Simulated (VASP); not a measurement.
## BN: single point with LDA

BN:

```
B N
1.0
     2.48825    0.00000    0.00000
    -1.24412    2.15489    0.00000
     0.00000    0.00000    6.50246
B N
2 2
Direct
  0.33333 0.66667 0.25000
  0.66667 0.33333 0.75000
  0.33333 0.66667 0.75000
  0.66667 0.33333 0.25000
```

```
Program                : VASP 6.6.1
Task                   : single point
Functional             : LDA
Potentials or basis    : VASP PAW LDA potentials, release 64 (B, N)
Cutoff                 : 600 eV
k mesh                 : 12 × 12 × 4
Occupations            : fermi-dirac, width 0.02 eV
Spin                   : no spin polarisation
Dipole correction      : no
Further INCAR settings : ALGO = Normal; EDIFF = 1e-06; NBANDS = 16
```

| Quantity | Value |
| --- | --- |
| Pressure | 0.5 GPa |
| Band gap on the k mesh | 4.06 eV (least direct gap 4.48 eV) |

Stress tensor (GPa, compression positive):
```
 0.88  0.00  0.00
 0.00  0.88  0.00
 0.00  0.00 -0.31
```

Levels at points of the mesh, in eV from the valence-band top:
| k point | band 5 | band 6 | band 7 | band 8 | band 9 | band 10 | band 11 | band 12 |
| --- | --- | --- | --- | --- | --- | --- | --- | --- |
| (0.00, 0.00, 0.00) | -1.34 | -1.34 | -1.29 | -1.29 | 5.07 | 10.34 | 11.56 | 11.56 |
| (0.50, 0.00, 0.00) | -4.21 | -4.13 | -1.58 | -0.42 | 4.06 | 5.64 | 9.64 | 10.11 |
| (0.00, 0.00, 0.50) | -1.31 | -1.31 | -1.31 | -1.31 | 7.62 | 7.62 | 11.63 | 11.63 |
| (0.50, 0.00, 0.50) | -4.17 | -4.17 | -0.97 | -0.97 | 4.57 | 4.57 | 10.10 | 10.10 |

Wall time 26 s on 1 thread of Intel Xeon 8259CL, on a shared host, peak memory 0.15 GiB.

A k mesh can miss the band edges. LDA gaps usually lie below the measured ones, often by a third to a half.
